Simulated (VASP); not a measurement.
# Rb4BaSe3 (P-6m2) in VASP: relaxation of cell and atoms with PBE

Aim: the relaxation of cell and atoms of Rb4BaSe3 with PBE.

All numbers are computed with VASP 6.6.1; they aren't measurements. Logs are shortened: lines on timing, memory, paths and dates and some standing lists are left out, and cuts for length are marked.

## Step 1: The cell of the first run

Symmetry: P-6m2, No. 187, hexagonal system. The conventional cell has a = 4.803 Å, b = 4.803 Å, c = 13.126 Å, α = 90.00°, β = 90.00°, γ = 120.00°. Within 4.2 Å of Rb (site symmetry 3m) lie 3 Se at 3.17 Å and 3 Ba at 3.23 Å and 2 Rb at 3.25 to 3.33 Å. Rb (site symmetry 3m) has 6 Se at 3.23 to 3.26 Å and 2 Rb at 3.25 to 3.31 Å within 4.2 Å. Within 4.3 Å of Ba (site symmetry -6m2) lie 6 Rb at 3.23 Å and 6 Se at 4.23 Å. Se (site symmetry -6m2) has 6 Rb at 3.23 Å and 6 Se at 4.36 Å within 4.4 Å. Se (site symmetry 3m) has 6 Rb at 3.17 to 3.26 Å and 3 Ba at 4.23 Å and 3 Se at 4.36 Å within 4.4 Å.

The cell was generated, and may not be a known phase.

## Step 2: Relaxation of cell and atoms, PBE

Contents of INCAR:

```
PREC = Accurate ; ENCUT = 500
EDIFF = 1E-7 ; ISMEAR = 0
SIGMA = 0.15 ; LREAL = False
LASPH = True ; NELM = 120
ALGO = Normal ; ISIF = 3
LWAVE = False ; LCHARG = False
GGA = PE ; IBRION = 2
NSW = 36 ; EDIFFG = -0.08
GGA_COMPAT = False ; NELMIN = 4
```

Contents of KPOINTS:

```
regular mesh
0
Gamma
  3 3 1
```

Contents of POSCAR:

```
Rb4BaSe3
1.0
    4.8026052600      0.0000000000      0.0000000000
   -2.4013026300      4.1591781600      0.0000000000
    0.0000000000      0.0000000000     13.1263084600
Rb Ba Se
4 1 3
Direct
    0.0000000000      0.0000000000      0.1268240100
    0.0000000000      0.0000000000      0.6259009800
    0.0000000000      0.0000000000      0.3740990200
    0.0000000000      0.0000000000      0.8731759900
    0.6666666700      0.3333333300      0.0000000000
    0.6666666700      0.3333333300      0.5000000000
    0.3333333300      0.6666666700      0.2433520000
    0.3333333300      0.6666666700      0.7566480000
```

Potentials or basis: VASP PAW PBE potentials, release 64 (Rb_sv, Ba_sv, Se).

Run with:

```sh
$ cat potpaw_PBE.64/Rb_sv/POTCAR potpaw_PBE.64/Ba_sv/POTCAR potpaw_PBE.64/Se/POTCAR > POTCAR
$ mpirun -np 1 vasp_std > vasp.out
```

OUTCAR:

```text
PREC = Accurate
   ENCUT = 500
   EDIFF = 1E-7
   ISMEAR = 0
   LREAL = False
   LASPH = True
   NELM = 120
   ISIF = 3
   GGA = PE
   IBRION = 2
   NSW = 36
   EDIFFG = -0.08
   NELMIN = 4

 ion  position               nearest neighbor table
   1  0.000  0.000  0.127-   7 3.17   7 3.17   7 3.17   5 3.23   5 3.23   5 3.23   3 3.25   4 3.33
                             3 5.80   3 5.80   3 5.80   3 5.80   3 5.80   3 5.80
   2  0.000  0.000  0.626-   6 3.23   6 3.23   6 3.23   4 3.25   8 3.26   8 3.26   8 3.26   3 3.31
                             4 5.80   4 5.80   4 5.80   4 5.80   4 5.80   4 5.80
   3  0.000  0.000  0.374-   6 3.23   6 3.23   6 3.23   1 3.25   7 3.26   7 3.26   7 3.26   2 3.31
                             1 5.80   1 5.80   1 5.80   1 5.80   1 5.80   1 5.80
   4  0.000  0.000  0.873-   8 3.17   8 3.17   8 3.17   5 3.23   5 3.23   5 3.23   2 3.25   1 3.33
                             2 5.80   2 5.80   2 5.80   2 5.80   2 5.80   2 5.80
   5  0.667  0.333  0.000-   1 3.23   4 3.23   1 3.23   4 3.23   1 3.23   4 3.23
   6  0.667  0.333  0.500-   2 3.23   3 3.23   2 3.23   3 3.23   2 3.23   3 3.23
   7  0.333  0.667  0.243-   1 3.17   1 3.17   1 3.17   3 3.26   3 3.26   3 3.26
   8  0.333  0.667  0.757-   4 3.17   4 3.17   4 3.17   2 3.26   2 3.26   2 3.26

  LATTYP: Found a hexagonal cell.
 ALAT       =     4.8026052600
 C/A-ratio  =     2.7331641368

  Lattice vectors:

 A1 = (   4.8026052600,   0.0000000000,   0.0000000000)
 A2 = (  -2.4013026300,   4.1591781600,   0.0000000000)
 A3 = (   0.0000000000,   0.0000000000,  13.1263084600)

Analysis of symmetry for initial positions (statically):
=====================================================================
 Subroutine PRICEL returns:
 Original cell was already a primitive cell.

 Routine SETGRP: Setting up the symmetry group for a
 hexagonal supercell.

 Subroutine GETGRP returns: Found 12 space group operations
 (whereof 12 operations were pure point group operations)
 out of a pool of 24 trial point group operations.

The static configuration has the point symmetry D_3h.

Analysis of symmetry for dynamics (positions and initial velocities):
=====================================================================
 Subroutine PRICEL returns:
 Original cell was already a primitive cell.

 Routine SETGRP: Setting up the symmetry group for a
 hexagonal supercell.

 Subroutine GETGRP returns: Found 12 space group operations
 (whereof 12 operations were pure point group operations)
 out of a pool of 24 trial point group operations.

The dynamic configuration has the point symmetry D_3h.

 Subroutine INISYM returns: Found 12 space group operations
 (whereof 12 operations are pure point group operations),
 and found     1 'primitive' translations

----------------------------------------------------------------------------------------

                                     Primitive cell

[... 104 lines left out ...]
   LORBIT       =      0    0 simple, 1 ext, 2 COOP (PROOUT), +10 PAW based schemes
   GGA     = PE    functional components
   LHFCALC =     F    Hartree Fock is set to
   AEXX    =    0.0000 exact exchange contribution
   IVDW    =     0    specifies the selected vdW correction
   LEPSILON=     F    determine dielectric tensor
   LRPA    =     F    only Hartree local field effects (RPA)
 conjugate gradient relaxation of ions
 non-spin polarized calculation
 Gauss-broadening in eV      SIGMA  =   0.15
  energy-cutoff  :      500.00
  volume of cell :      262.20
 maximum number of plane-waves:      6725
 NGX is ok and might be reduce to    36

--------------------------------------- Ionic step        1  -------------------------------------------

 number of electron      64.0000003 magnetization

 Free energy of the ion-electron system (eV)
  ---------------------------------------------------
  ext. energy  EPLUGINS =         0.00000000
  ---------------------------------------------------
  free energy    TOTEN  =       -17.46800026 eV

  energy without entropy =      -17.30270575  energy(sigma->0) =      -17.38535300

------------------------ aborting loop because EDIFF is reached ----------------------------------------

  FORCE on cell =-STRESS in cart. coord.  units (eV):
  Direction    XX          YY          ZZ          XY          YZ          ZX
  --------------------------------------------------------------------------------------
  -------------------------------------------------------------------------------------
  Total       10.3265946     10.3265946      8.8975690      0.0000000      0.0000000      0.0000000
  in kB       63.1016464     63.1016464     54.3694481      0.0000000      0.0000000      0.0000000
  external PRESSURE =      60.1909136 kB  Pullay stress =       0.0000000 kB
[... 107 lines left out ...]
  FREE ENERGIE OF THE ION-ELECTRON SYSTEM (eV)
  ---------------------------------------------------
  free  energy   TOTEN  =       -19.4295487021 eV

  energy  without entropy=      -19.2735473026  energy(sigma->0) =      -19.35154800

 E-fermi :  -0.4250     XC(G=0):  -6.5195

 val. band max:       -0.4785910041   @ k =   0.0000   0.0000   0.0000
 cond. band min:      -0.3901557097   @ k =   0.3333  -0.0000   0.0000
 fundamental gap:      0.0884352945
 Fermi energy:        -0.4250010454

 k-point     1 :       0.0000    0.0000    0.0000
  band No.  band energies     occupation
      1     -30.7380      2.00000
      2     -28.0936      2.00000
      3     -28.0886      2.00000
      4     -27.2309      2.00000
      5     -27.2079      2.00000
      6     -15.8480      2.00000
[... 112 lines left out ...]
     37       1.0148      0.00000
     38       1.0660      0.00000

[... ionic steps 4 to 22 ...]

--------------------------------------- Ionic step       23  -------------------------------------------

 number of electron      63.9999988 magnetization

------------------------ aborting loop because EDIFF is reached ----------------------------------------
[... 79 lines left out ...]
--------------------------------------- Ionic step       25  -------------------------------------------

 number of electron      63.9999995 magnetization

 Free energy of the ion-electron system (eV)
  ---------------------------------------------------
  ext. energy  EPLUGINS =         0.00000000
  ---------------------------------------------------
  free energy    TOTEN  =       -24.96980254 eV

  energy without entropy =      -24.96850350  energy(sigma->0) =      -24.96915302

 E-fermi :   0.3569     XC(G=0):  -6.5154

 val. band max:        0.0486707220   @ k =   0.0000   0.0000   0.0000
 cond. band min:       0.6070885147   @ k =   0.0000   0.0000   0.0000
 fundamental gap:      0.5584177928
 Fermi energy:         0.3569311441

 k-point     1 :       0.0000    0.0000    0.0000
  band No.  band energies     occupation
      1     -27.1030      2.00000
      2     -26.9412      2.00000
      3     -26.9297      2.00000
      4     -26.9276      2.00000
      5     -26.8820      2.00000
      6     -12.5120      2.00000
[... 147 lines left out ...]
  FREE ENERGIE OF THE ION-ELECTRON SYSTEM (eV)
  ---------------------------------------------------
  free  energy   TOTEN  =       -24.9698025368 eV

  energy  without entropy=      -24.9685034960  energy(sigma->0) =      -24.96915302

 reached required accuracy - stopping structural energy minimisation
```

CONTCAR:

```text
Rb4BaSe3
   1.00000000000000
     4.9543259752564976   -0.0000000000000000    0.0000000000000000
    -2.4771629876282488    4.2905721535771297   -0.0000000000000000
     0.0000000000000000    0.0000000000000000   18.9576979190291652
  Rb              Ba              Se
     4     1     3
Direct
     0.0000000000000000    1.0000000000000000    0.1841885738063787
     0.0000000000000000    1.0000000000000000    0.5914987937302580
     0.0000000000000000    0.0000000000000000    0.4085012062697418
     0.0000000000000000    1.0000000000000000    0.8158114261936210
     0.6666666699999979    0.3333333300000021    0.0000000000000000
     0.6666666699999979    0.3333333300000021    0.5000000000000000
     0.3333333300000021    0.6666666699999979    0.1008586028442733
     0.3333333300000021    0.6666666699999979    0.8991413971557269

  0.00000000E+00  0.00000000E+00  0.00000000E+00
  0.00000000E+00  0.00000000E+00  0.00000000E+00
  0.00000000E+00  0.00000000E+00  0.00000000E+00
  0.00000000E+00  0.00000000E+00  0.00000000E+00
  0.00000000E+00  0.00000000E+00  0.00000000E+00
  0.00000000E+00  0.00000000E+00  0.00000000E+00
  0.00000000E+00  0.00000000E+00  0.00000000E+00
  0.00000000E+00  0.00000000E+00  0.00000000E+00
```

It took 22 min on 1 thread of Intel Xeon (Emerald Rapids), shared host; peak memory 0.38 GiB.

Results:

| Item | Value |
| --- | --- |
| Free energy | -24.9698 eV |
| Relaxed volume | 50.37 Å³/atom |
| Relaxed cell | a = 4.954 Å, b = 4.954 Å, c = 18.958 Å, α = 90.00°, β = 90.00°, γ = 120.00° |
| Space group after relaxing (to 0.1 Å) | P-6m2 (No. 187) |
| Energy gained by relaxing | 937.7 meV/atom |
| Ionic steps | 25 |
| Pressure after relaxing | 0.1 GPa |
| Largest force after relaxing | 0.079 eV/Å |
| Band gap on the k mesh | 0.56 eV |

Forces in eV/Å, atoms in the order of the input:
```
Rb   0.000  0.000  0.000
Rb   0.000  0.000 -0.079
Rb   0.000  0.000  0.079
Rb   0.000  0.000  0.000
Ba   0.000  0.000  0.000
Se   0.000  0.000  0.000
Se   0.000  0.000  0.045
Se   0.000  0.000 -0.045
```

Step by step:
```csv
step,energy change (eV),largest force (eV/Å),pressure (GPa),volume (Å³)
1,0.0000,1.7370,6.02,262.20
2,-1.5242,1.4892,1.53,311.74
3,-1.9615,1.3646,-0.10,350.91
4,-1.9102,1.1580,-1.58,438.79
5,-2.0779,1.2741,-0.89,384.70
6,-2.5066,1.1678,-0.74,382.15
7,-3.3384,0.9082,0.08,374.43
8,-4.1481,1.7773,2.29,356.82
9,-4.4544,2.7877,3.21,314.40
10,-5.5928,2.0236,1.89,346.99
11,-6.3126,1.5956,1.40,331.27
12,-6.3752,1.4778,1.40,335.66
13,-6.7317,1.2260,0.12,354.41
14,-6.7319,1.2353,0.10,354.87
15,-7.0082,0.8807,0.22,357.07
16,-7.2462,0.3473,0.60,361.19
17,-7.2502,0.2803,0.68,361.78
18,-7.3248,0.3054,-0.09,380.69
19,-7.3314,0.3184,-0.35,388.47
20,-7.3846,0.2383,-0.23,388.54
21,-7.4491,0.2712,0.12,388.48
22,-7.4527,0.2810,0.23,388.39
23,-7.4891,0.1449,0.02,398.31
24,-7.4954,0.1679,-0.08,404.43
25,-7.5018,0.0791,0.10,402.98
```

Final structure:
```cif
data_structure
_symmetry_space_group_name_H-M 'P 1'
_symmetry_Int_Tables_number 1
_cell_length_a 4.9543
_cell_length_b 4.9543
_cell_length_c 18.9577
_cell_angle_alpha 90.000
_cell_angle_beta 90.000
_cell_angle_gamma 120.000
_cell_volume 402.98
loop_
_atom_site_label
_atom_site_type_symbol
_atom_site_fract_x
_atom_site_fract_y
_atom_site_fract_z
_atom_site_occupancy
Rb1 Rb 0.00000 0.00000 0.18419 1
Rb2 Rb 0.00000 0.00000 0.59150 1
Rb3 Rb 0.00000 0.00000 0.40850 1
Rb4 Rb 0.00000 0.00000 0.81581 1
Ba1 Ba 0.66667 0.33333 0.00000 1
Se1 Se 0.66667 0.33333 0.50000 1
Se2 Se 0.33333 0.66667 0.10086 1
Se3 Se 0.33333 0.66667 0.89914 1
```

Levels at points of the mesh, in eV from the valence-band top:
```csv
k point,band 30,band 31,band 32,band 33,band 34,band 35
"(0.00, 0.00, 0.00)",-0.54,0.00,0.00,0.56,1.35,2.41
```

Caveat: the k points lie up to 0.49 Å⁻¹ apart in the final cell; the volume moved by over 15 % at a fixed basis, so the end points are rough; semilocal functionals underestimate gaps, and a narrow one can read as zero; spin-orbit coupling is left out, which moves the levels of the heavy elements; the relaxation stopped at a loose force limit of 0.08 eV/Å, so its end isn't a converged minimum.
